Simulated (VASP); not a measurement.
# TaPSe4: single point with PBE

TaPSe4:

```
Ta P Se
1.0
     0.00000    4.15581    4.15581
     4.15581    0.00000    4.15581
     4.15581    4.15581    0.00000
Ta P Se
1 1 4
Cartesian
  2.0779 2.0779 2.0779
  4.1558 4.1558 4.1558
  5.2013 7.2661 5.2013
  5.2013 5.2013 7.2661
  7.2661 7.2661 7.2661
  7.2661 5.2013 5.2013
```

The cell was generated, and may not be a known phase.

```yaml
Program: VASP 6.6.1
Task: single point
Functional: PBE
Potentials_or_basis: VASP PAW PBE potentials, release 64 (Ta_pv, P, Se)
Cutoff: 500 eV
k_mesh: 4 × 4 × 4
Occupations: gaussian, width 0.1 eV
Spin: no spin polarisation
```

```
Pressure               : -10.4 GPa
Largest force          : 0.276 eV/Å
Band gap on the k mesh : zero (bands 20 and 21 overlap by 1.41 eV)
```

Forces on the atoms (eV/Å):
```
Ta   0.000  0.000  0.000
P    0.000  0.000  0.000
Se  -0.160  0.160 -0.160
Se  -0.160 -0.160  0.160
Se   0.160  0.160  0.160
Se   0.160 -0.160 -0.160
```

Levels at points of the mesh, in eV from the Fermi level:
```tsv
k point	band 18	band 19	band 20	band 21	band 22	band 23
(0.00, 0.00, 0.00)	-0.51	0.82	0.82	0.82	1.04	1.04
(0.50, 0.00, 0.00)	-0.74	-0.03	-0.03	0.16	0.72	0.72
(0.50, 0.50, 0.00)	-1.80	-0.61	-0.60	-0.60	0.46	0.86
```

It took 54 s on 1 thread of Intel(R) Xeon(R) Processor (Emerald Rapids), on a shared host, peak memory 0.33 GiB.

Caveat: the cell stands under tension; spin-orbit coupling is left out, which moves the levels of the heavy elements.
